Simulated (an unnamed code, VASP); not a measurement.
# One calculation of Ti3H, two programs

The input INCAR:

```
  ALGO = Normal
  DIPOL = 0.5 0.5 0.311
  EDIFF = 1E-6
  ENCUT = 520
  GGA = PE
  IDIPOL = 3
  ISIF = 2
  ISMEAR = 0
  LASPH = T
  LCHARG = F
  LDIPOL = T
  LREAL = F
  LWAVE = F
  NBANDS = 47
  NELM = 100
  PREC = Accurate
  SIGMA = 0.1
```

File KPOINTS:

```
k-points
0
Gamma
  6 6 1
```

Contents of POSCAR:

```
Ti3H
1.0
    4.6039800811      0.0000000000      0.0000000000
   -2.3019900405      3.9871637087      0.0000000000
    0.0000000000      0.0000000000     22.4969948581
Ti H
6 2
Direct
    0.6666666667      0.3333333333      0.1778015253
    0.3333333333      0.6666666667      0.2195752601
    0.0000000000      0.0000000000      0.2613489950
    0.6666666667      0.3333333333      0.2980583739
    0.3333333333      0.6666666667      0.3304600279
    0.0000000000      0.0000000000      0.3776946615
    0.2592832011      0.7407167989      0.4119214551
    0.4073834656      0.5926165344      0.4119214551
```

Input for the unnamed code:

```yaml
crystal:
  lattice:
    - [4.6039800811, 0.0, 0.0]
    - [-2.3019900405, 3.9871637087, 0.0]
    - [0.0, 0.0, 22.4969948581]
  atoms:
    - { symbol: Ti, position: [0.6666666667, 0.3333333333, 0.1778015253] }
    - { symbol: Ti, position: [0.3333333333, 0.6666666667, 0.2195752601] }
    - { symbol: Ti, position: [0.0, 0.0, 0.261348995] }
    - { symbol: Ti, position: [0.6666666667, 0.3333333333, 0.2980583739] }
    - { symbol: Ti, position: [0.3333333333, 0.6666666667, 0.3304600279] }
    - { symbol: Ti, position: [0.0, 0.0, 0.3776946615] }
    - { symbol: H, position: [0.2592832011, 0.7407167989, 0.4119214551] }
    - { symbol: H, position: [0.4073834656, 0.5926165344, 0.4119214551] }
basis:
  ecutwfc: 420
kpoints:
  mp_grid: { grid: [6, 6, 1] }
hamiltonian:
  xc: pbe
scf:
  occupations: { method: gaussian, width: 0.1 }
output:
  forces: true
  eigenvalues: true
efield:
  axis: 3
  dipole_correction: true
  ramp_width: 0.04
```

Alike in both runs: task single point; functional PBE; k mesh 6 × 6 × 1; occupations gaussian, width 0.1 eV; no spin polarisation.

```csv
,VASP,unnamed code
version,VASP 6.6.1,unnamed code
potentials or method,"VASP PAW PBE potentials, release 64 (Ti_sv, H)","scalar-relativistic, plane waves, PAW"
plane-wave cutoff (eV),520,420
valence electrons in the cell,74,74
```

The unnamed code gave:

```
gap on the k mesh at the Fermi level (eV) : none
rms of the force components (eV/Å)        : 0.418
```

Question: Estimate VASP's values.

Answer: gap on the k mesh at the Fermi level (eV): none; rms of the force components (eV/Å): 0.416.

Atom by atom the forces differ by 0.006 eV/Å (rms over components). A gap of «none» marks a metal or a gap that the smearing closes. The functional is the same, so the differences come from potentials, cutoffs and numerics.

Run times:

|  | unnamed code | VASP |
| --- | --- | --- |
| wall time | 25 s | not given |
| run on | 1 thread | 1 core |
| processor | Arm Neoverse V1 | Intel Xeon 6975P-C (Granite Rapids) |
| launch command | `dft run input.yaml --threads 1 --pin off --max-ram 3072MiB --backend cpu --events-out ev --progress --plain --runs-dir out` | `mpirun -np 1 vasp_std > vasp.out` |

Each time is that of a single run on a host shared with other jobs, which can slow it. A run may also have computed things that aren't shown. The unnamed code was a development build. These times show the scale of the cost.
